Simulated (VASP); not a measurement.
GeSe, 8 atoms in the cell. The cell holds a slab with vacuum, 8 atoms: a = 3.963 Å, b = 4.233 Å, c = 22.702 Å, α = 90.00°, β = 90.00°, γ = 90.00°.  This cell differs from its parent crystal: layers slid over each other.

| Property | Result |
| --- | --- |
| Program | VASP 6.6.1 |
| Task | single point |
| Functional | PBE |
| Dispersion | D3(BJ) |
| Potentials or basis | VASP PAW PBE potentials, release 64 (Ge_d, Se) |
| Cutoff | 410 eV |
| k mesh | 7 × 6 × 1 |
| Occupations | gaussian, width 0.05 eV |
| Spin | no spin polarisation |
| Dipole correction | yes |
| Further INCAR settings | ALGO = Normal; EDIFF = 1e-06; NBANDS = 50; NELMDL = -8 |

Potentials or basis: VASP PAW PBE potentials, release 64 (Ge_d, Se).

The run is started by

```sh
$ cat potpaw_PBE.64/Ge_d/POTCAR potpaw_PBE.64/Se/POTCAR > POTCAR
$ mpirun -np 1 vasp_std > vasp.out
```

Hardware: 1 thread of Oxide Virtual Turin-like Processor, with other jobs on the host.

Q: Estimate the wall time of this run.

A: It took 11 min on 1 thread of Oxide Virtual Turin-like Processor (shared host), peak memory 0.44 GiB. Counts: scf iterations 24, k points 22.
